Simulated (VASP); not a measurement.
# PbSe (I4/mmm) in VASP: single point with HSE06

Aim: the single point of PbSe with HSE06.

Program: VASP 6.6.1. These are calculated values, not measurements. Logs are shortened: lines on timing, memory, paths and dates and some standing lists are left out, and cuts for length are marked.

### Step 1. The cell of the first run

Symmetry: I4/mmm, No. 139, tetragonal system. Conventional cell: a = 4.368 Å, b = 4.368 Å, c = 6.491 Å, α = 90.00°, β = 90.00°, γ = 90.00°. Within 4.1 Å of Pb (site symmetry 4/mmm) lie 6 Se at 3.09 to 3.25 Å. Se (site symmetry 4/mmm) has 6 Pb at 3.09 to 3.25 Å within 4.1 Å.

### Step 2. Single point, HSE06 (uniaxial z strain +5.1%)

File POSCAR:

```
PbSe
1.0
    0.0000000000      3.0887022131      3.2452994153
    3.0887022131      0.0000000000      3.2452994153
    3.0887022131      3.0887022131      0.0000000000
Pb Se
1 1
Direct
    0.0000000000      0.0000000000      0.0000000000
    0.5000000000      0.5000000000      0.5000000000
```

File INCAR.step1:

```
PREC = Accurate ; ENCUT = 520
EDIFF = 1E-5 ; ISMEAR = 0
SIGMA = 0.01 ; LREAL = F
LASPH = T ; NELM = 100
ALGO = Normal ; ISIF = 2
LWAVE = T ; LCHARG = F
GGA = PE ; NBANDS = 17
KPAR = 2
```

File INCAR.step2:

```
PREC = Accurate ; ENCUT = 520
EDIFF = 1E-6 ; ISMEAR = 0
SIGMA = 0.01 ; LREAL = F
LASPH = T ; NELM = 100
ALGO = Normal ; ISIF = 2
LWAVE = F ; LCHARG = F
GGA = PE ; LHFCALC = T
HFSCREEN = 0.2079 ; PRECFOCK = Normal
ISTART = 1 ; NBANDS = 17
KPAR = 2
```

File KPOINTS:

```
regular mesh
0
Gamma
  6 6 6
```

Potentials or basis: VASP PAW PBE potentials, release 64 (Pb_d, Se).

Started as:

```console
$ cat potpaw_PBE.64/Pb_d/POTCAR potpaw_PBE.64/Se/POTCAR > POTCAR
$ cp INCAR.step1 INCAR
$ mpirun -np 2 vasp_std > vasp.out
$ cp INCAR.step2 INCAR
$ mpirun -np 2 vasp_std > vasp.out
```

OUTCAR:

```text
PREC = Accurate
   ENCUT = 520
   EDIFF = 1E-6
   ISMEAR = 0
   LREAL = F
   LASPH = T
   NELM = 100
   ISIF = 2
   GGA = PE
   LHFCALC = T
   HFSCREEN = 0.2079
   PRECFOCK = Normal
   ISTART = 1

 ion  position               nearest neighbor table
   1  0.000  0.000  0.000-   2 3.09   2 3.09   2 3.09   2 3.09   2 3.25   2 3.25
   2  0.500  0.500  0.500-   1 3.09   1 3.09   1 3.09   1 3.09   1 3.25   1 3.25

  LATTYP: Found a body centered tetragonal cell.
 ALAT       =     4.3680845599
 C/A-ratio  =     1.4859141900

  Lattice vectors:

 A1 = (  -3.0887022131,   0.0000000000,   3.2452994153)
 A2 = (   3.0887022131,   0.0000000000,   3.2452994153)
 A3 = (   0.0000000000,   3.0887022131,  -3.2452994153)

Analysis of symmetry for initial positions (statically):
=====================================================================
 Subroutine PRICEL returns:
 Original cell was already a primitive cell.

 Routine SETGRP: Setting up the symmetry group for a
 body centered tetragonal supercell.

 Subroutine GETGRP returns: Found 16 space group operations
 (whereof 16 operations were pure point group operations)
 out of a pool of 16 trial point group operations.

The static configuration has the point symmetry D_4h.

Analysis of symmetry for dynamics (positions and initial velocities):
=====================================================================
 Subroutine PRICEL returns:
 Original cell was already a primitive cell.

 Routine SETGRP: Setting up the symmetry group for a
 body centered tetragonal supercell.

 Subroutine GETGRP returns: Found 16 space group operations
 (whereof 16 operations were pure point group operations)
 out of a pool of 16 trial point group operations.

The dynamic configuration has the point symmetry D_4h.

 Subroutine INISYM returns: Found 16 space group operations
 (whereof 16 operations are pure point group operations),
 and found     1 'primitive' translations

----------------------------------------------------------------------------------------

                                     Primitive cell

  volume of cell :      61.9208

  direct lattice vectors                    reciprocal lattice vectors
     0.000000000  3.088702213  3.245299415    -0.161880287  0.161880287  0.154068989
     3.088702213  0.000000000  3.245299415     0.161880287 -0.161880287  0.154068989
     3.088702213  3.088702213  0.000000000     0.161880287  0.161880287 -0.154068989

  length of vectors
     4.480184110  4.480184110  4.368084560     0.275948741  0.275948741  0.275948741

  position of ions in fractional coordinates (direct lattice)
     0.000000000  0.000000000  0.000000000
     0.500000000  0.500000000  0.500000000

  ion indices of the primitive-cell ions
   primitive index   ion index
                 1           1
                 2           2

----------------------------------------------------------------------------------------

 KPOINTS: regular mesh

Automatic generation of k-mesh.
 Grid dimensions read from file:
 generate k-points for:    6    6    6

 Generating k-lattice:

  Cartesian coordinates                     Fractional coordinates (reciprocal lattice)
    -0.026980048  0.026980048  0.025678165     0.166666667  0.000000000  0.000000000
     0.026980048 -0.026980048  0.025678165     0.000000000  0.166666667  0.000000000
     0.026980048  0.026980048 -0.025678165     0.000000000  0.000000000  0.166666667

  Length of vectors
     0.045991457  0.045991457  0.045991457

  Shift w.r.t. Gamma in fractional coordinates (k-lattice)
     0.000000000  0.000000000  0.000000000

 Subroutine IBZKPT returns following result:
 ===========================================

 Found     30 irreducible k-points:

 Following reciprocal coordinates:
            Coordinates               Weight
  0.000000  0.000000  0.000000      1.000000
  0.166667  0.000000  0.000000      8.000000
  0.333333 -0.000000  0.000000      8.000000
  0.500000  0.000000  0.000000      4.000000
  0.166667  0.166667  0.000000      2.000000
  0.333333  0.166667  0.000000      8.000000
[... 16 lines left out ...]
  0.333333  0.000000  0.333333      4.000000
  0.500000  0.000000  0.333333     16.000000
 [... further k-points ...]
   k-points           NKPTS =     30   k-points in BZ     NKDIM =    216   number of bands    NBANDS=     17
   number of dos      NEDOS =    301   number of ions     NIONS =      2
   total plane-waves  NPLWV =  41472
   dimension x,y,z NGX =    36 NGY =   36 NGZ =   32
   dimension x,y,z NGXF=    72 NGYF=   72 NGZF=   64
   ions per type =               1   1
   NGX,Y,Z   is equivalent  to a cutoff of  13.36, 13.36, 12.18 a.u.
   NGXF,Y,Z  is equivalent  to a cutoff of  26.72, 26.72, 24.36 a.u.
 SYSTEM =  unknown system
   PREC   = accura    normal or accurate (medium, high low for compatibility)
   ISTART =      1    job   : 0-new  1-cont  2-samecut
   ICHARG =      0    charge: 1-file 2-atom 10-const
   ISPIN  =      1    spin polarized calculation?
   LNONCOLLINEAR =      F non collinear calculations
   LSORBIT =      F    spin-orbit coupling
   LASPH  =      T    aspherical Exc in radial PAW
   ENCUT  =  520.0 eV  38.22 Ry    6.18 a.u.   8.33  8.33  8.12*2*pi/ulx,y,z
   NELM   =    100;   NELMIN=  2; NELMDL=  0     # of ELM steps
   EDIFF  = 0.1E-05   stopping-criterion for ELM
   LREAL  =      F    real-space projection
   EDIFFG = 0.1E-04   stopping-criterion for IOM
   NSW    =      0    number of steps for IOM
   IBRION =     -1    ionic relax: 0-MD 1-quasi-New 2-CG
   NFREE  =      0    steps in history (QN), initial steepest desc. (CG)
   ISIF   =      2    stress and relaxation
   ISYM   =      3    0-nonsym 1-usesym 2-fastsym
   POTIM  = 0.5000    time-step for ionic-motion
   TEBEG  =    0.0;   TEEND  =   0.0 temperature during run
   PSTRESS=    0.0 pullay stress
   NELECT =      20.0000    total number of electrons
   NUPDOWN=      -1.0000    fix difference up-down
   EMIN   =  10.00;   EMAX   =-10.00  energy-range for DOS
   EFERMI =   0.00;   METHOD = LEGACY
   ISMEAR =     0;   SIGMA  =   0.01  broadening in eV -4-tet -1-fermi 0-gaus
   EFERMI_NEDOS =   21; number of points for ismear=-14 and -15
   IALGO  =     38    algorithm
   IMIX   =      1    mixing-type and parameters
     AMIX     =   0.40;   BMIX     =  1.00
     AMIX_MAG =   1.60;   BMIX_MAG =  1.00
  volume/ion in A,a.u.               =      30.96       208.93
  Fermi-wavevector in a.u.,A,eV,Ry     =   1.123240  2.122616 17.166036  1.261668
  Thomas-Fermi vector in A             =   2.259905
   LORBIT       =      0    0 simple, 1 ext, 2 COOP (PROOUT), +10 PAW based schemes
   GGA     = PE    functional components
   LHFCALC =     T    Hartree Fock is set to
   PRECFOCK=normal    Normal, Fast or Accurate (Low or Medium for compatibility)
   ENCUT4O =  -1.0   cutoff for four orbital integrals eV
   NKREDX  =     1    reduce k-point grid by
   NKREDY  =     1    reduce k-point grid by
   NKREDZ  =     1    reduce k-point grid by
   AEXX    =    0.2500 exact exchange contribution
   HFSCREEN=    0.2079 screening length (either q_TF or 0.3 A-1)
   HFSCREENC=   0.2079 screening length for correlation (either q_TF or 0.3 A-1)
   ENCUTFOCK=  -1.0 apply spherical cutoff to Coloumb kernel
   IVDW    =     0    specifies the selected vdW correction
   LEPSILON=     F    determine dielectric tensor
   LRPA    =     F    only Hartree local field effects (RPA)
 non-spin polarized calculation
 Gauss-broadening in eV      SIGMA  =   0.01
  energy-cutoff  :      520.00
  volume of cell :       61.92
 maximum number of plane-waves:      1697
 NGX is ok and might be reduce to    36

 number of electron      20.0000001 magnetization

 Free energy of the ion-electron system (eV)
  ---------------------------------------------------
  ext. energy  EPLUGINS =         0.00000000
  ---------------------------------------------------
  free energy    TOTEN  =        -9.68744800 eV

  energy without entropy =       -9.68744800  energy(sigma->0) =       -9.68744800

 E-fermi :   3.9093     XC(G=0):  -7.6505

 val. band max:        3.8391451472   @ k =   0.5000   0.0000   0.0000
 cond. band min:       4.7534180781   @ k =   0.5000   0.0000   0.0000
 fundamental gap:      0.9142729309
 Fermi energy:         3.9092945185

 k-point     1 :       0.0000    0.0000    0.0000
  band No.  band energies     occupation
      1     -14.6844      2.00000
      2     -14.6699      2.00000
      3     -14.6699      2.00000
      4     -14.6504      2.00000
      5     -14.6485      2.00000
      6     -10.5151      2.00000
[... 9 lines left out ...]
     16      11.2896      0.00000
     17      12.1310      0.00000

 k-point     2 :       0.1667    0.0000    0.0000
  band No.  band energies     occupation
      1     -14.6865      2.00000
      2     -14.6686      2.00000
      3     -14.6669      2.00000
      4     -14.6523      2.00000
      5     -14.6456      2.00000
      6     -10.3169      2.00000
[... 9 lines left out ...]
     16      11.8272      0.00000
     17      13.7596      0.00000

 k-point     3 :       0.3333   -0.0000    0.0000
  band No.  band energies     occupation
      1     -14.6928      2.00000
      2     -14.6711      2.00000
      3     -14.6664      2.00000
      4     -14.6500      2.00000
      5     -14.6340      2.00000
      6      -9.8350      2.00000
[... 9 lines left out ...]
     16      13.2795      0.00000
     17      15.9782      0.00000

 k-point     4 :       0.5000    0.0000    0.0000
  band No.  band energies     occupation
      1     -14.6964      2.00000
      2     -14.6762      2.00000
      3     -14.6656      2.00000
      4     -14.6458      2.00000
      5     -14.6275      2.00000
      6      -9.5235      2.00000
[... 9 lines left out ...]
     16      14.8025      0.00000
     17      15.1726      0.00000
[... 343 lines left out ...]
      1     -14.7436      2.00000
      2     -14.6523      2.00000
      3     -14.6514      2.00000
      4     -14.6488      2.00000
      5     -14.6414      2.00000
      6      -9.2851      2.00000
[... 9 lines left out ...]
     16      16.1082      0.00000
     17      16.9871      0.00000

 k-point    23 :       0.3333    0.0000    0.3333
  band No.  band energies     occupation
      1     -14.7214      2.00000
      2     -14.6802      2.00000
      3     -14.6636      2.00000
      4     -14.6499      2.00000
      5     -14.6197      2.00000
      6      -9.5517      2.00000
[... 9 lines left out ...]
     16      15.2614      0.00000
     17      15.9053      0.00000

 k-point    24 :       0.5000    0.0000    0.3333
  band No.  band energies     occupation
      1     -14.7352      2.00000
      2     -14.6778      2.00000
      3     -14.6666      2.00000
      4     -14.6467      2.00000
      5     -14.6148      2.00000
      6      -9.2449      2.00000
[... 9 lines left out ...]
     16      15.9918      0.00000
     17      16.1155      0.00000

 [... further k-points ...]

------------------------ aborting loop because EDIFF is reached ----------------------------------------

  FORCE on cell =-STRESS in cart. coord.  units (eV):
  Direction    XX          YY          ZZ          XY          YZ          ZX
  --------------------------------------------------------------------------------------
  -------------------------------------------------------------------------------------
  Total       -0.3512385     -0.3512385     -1.8388721      0.0000000     -0.0000000     -0.0000000
  in kB       -9.0881579     -9.0881579    -47.5800890      0.0000000     -0.0000000     -0.0000000
  external PRESSURE =     -21.9188016 kB  Pullay stress =       0.0000000 kB

 VOLUME and BASIS-vectors are now :
 -----------------------------------------------------------------------------
  energy-cutoff  :      520.00
  volume of cell :       61.92
      direct lattice vectors                 reciprocal lattice vectors
     0.000000000  3.088702213  3.245299415    -0.161880287  0.161880287  0.154068989
     3.088702213  0.000000000  3.245299415     0.161880287 -0.161880287  0.154068989
     3.088702213  3.088702213  0.000000000     0.161880287  0.161880287 -0.154068989

 POSITION                                       TOTAL-FORCE (eV/Angst)
 -----------------------------------------------------------------------------------
      0.00000      0.00000      0.00000         0.000000      0.000000     -0.000000
      3.08870      3.08870      3.24530         0.000000      0.000000      0.000000
 -----------------------------------------------------------------------------------
    total drift:                               -0.000000     -0.000000     -0.000003

  FREE ENERGIE OF THE ION-ELECTRON SYSTEM (eV)
  ---------------------------------------------------
  free  energy   TOTEN  =        -9.6874480041 eV

  energy  without entropy=       -9.6874480041  energy(sigma->0) =       -9.68744800
```

Run time: 81 min. Hardware: 2 MPI ranks of Intel Xeon Platinum 8259CL at 2.50GHz (Skylake/Cascade Lake), shared host; peak memory 0.34 GiB.

What came out:

```
Free energy            : -9.6874 eV
Pressure               : -2.2 GPa
Band gap on the k mesh : 0.91 eV
```

Stress tensor (GPa, compression positive):
```
-0.91  0.00  0.00
 0.00 -0.91  0.00
 0.00  0.00 -4.76
```

Caveat: the cell differs from its parent crystal (uniaxial z strain +5.1%); the PAW data sets were made with another functional, which shifts forces and pressure a little; spin-orbit coupling is left out, which moves the levels of the heavy elements.
